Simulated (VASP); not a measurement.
Input of a VASP 6.6.1 run:

INCAR

```
SYSTEM = Ru
PREC = Accurate ; ENCUT = 500
EDIFF = 1E-6 ; ISMEAR = -1
SIGMA = 0.05 ; LREAL = .FALSE.
LASPH = .TRUE. ; NELM = 120
ALGO = Normal ; ISIF = 2
LWAVE = .FALSE. ; LCHARG = .TRUE.
GGA = PE ; LELF = .TRUE.
LVHAR = .TRUE. ; NBANDS = 21
GGA_COMPAT = .FALSE.
```

KPOINTS

```
Automatic mesh
0
G
  6 6 3
  0 0 0
```

File POSCAR:

```
Ru
1.0
    2.7057993300      0.0000000000      0.0000000000
   -1.3528996700      2.3432909600      0.0000000000
    0.0000000000      0.0000000000      4.2819000000
Ru
2
Direct
    0.3333333300      0.6666666700      0.2500000000
    0.6666666700      0.3333333300      0.7500000000
```

Potentials or basis: VASP PAW PBE potentials, release 64 (Ru_pv).

Launch:

```sh
$ cat potpaw_PBE.64/Ru_pv/POTCAR > POTCAR
$ mpirun -np 1 vasp_std > vasp.out
```

Estimate the pressure.

5.3 GPa.

Estimate the band gap on the k mesh.

zero (bands 14 and 15 overlap by 2.98 eV).

Stress tensor (GPa, compression positive):
```
6.98 0.00 0.00
0.00 6.98 0.00
0.00 0.00 1.82
```

Caveat: the k points lie up to 0.49 Å⁻¹ apart, too coarse for converged energies and pressures of a metal.

Cost: the PBE single point behind this (2 atoms in its input) took 6.8 s of wall time on one MPI rank of Intel Xeon 8481C. The host was shared with other jobs.
